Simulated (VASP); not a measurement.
Here is a VASP 6.6.1 calculation.

File INCAR:

```
SYSTEM = TaS2
PREC = Accurate ; ENCUT = 400
EDIFF = 1E-6 ; ISMEAR = 0
SIGMA = 0.1 ; LREAL = .FALSE.
LASPH = .TRUE. ; NELM = 120
ALGO = Normal ; ISIF = 2
LWAVE = .FALSE. ; LCHARG = .FALSE.
LDIPOL = .TRUE. ; IDIPOL = 3
DIPOL = 0.5 0.5 0.500 ; GGA = PE
IVDW = 12 ; NBANDS = 18
GGA_COMPAT = .FALSE. ; NELMDL = -8
```

KPOINTS

```
Automatic mesh
0
G
  15 15 1
  0 0 0
```

Contents of POSCAR:

```
TaS2
1.0
    3.2100000000      0.0000000000      0.0000000000
   -1.6050000000      2.7799415462      0.0000000000
    0.0000000000      0.0000000000     32.0000000000
Ta S
1 2
Direct
    0.0000000000      0.0000000000      0.5000000000
    0.3333333333      0.6666666667      0.5469375000
    0.6666666667      0.3333333333      0.4530625000
```

Potentials or basis: VASP PAW PBE potentials, release 64 (Ta_pv, S).

Run with:

```console
$ cat potpaw_PBE.64/Ta_pv/POTCAR potpaw_PBE.64/S/POTCAR > POTCAR
$ mpirun -np 1 vasp_std > vasp.out
```

(1) What does it give for the largest force?

(2) Estimate the band gap on the k mesh.

Answers

(1) 1.834 eV/Å.

(2) zero (an odd number of electrons rules out a gap without spin polarisation).

Caveat: spin-orbit coupling is left out, which moves the levels of the heavy elements; an odd number of electrons without spin polarisation forces a metal; a magnetic or distorted state may lie lower.

Timing: the PBE+D3(BJ) single point behind this (3 atoms in its input) took 3.5 min (wall time) on one MPI rank of Intel Xeon (Emerald Rapids). The host was shared with other jobs.
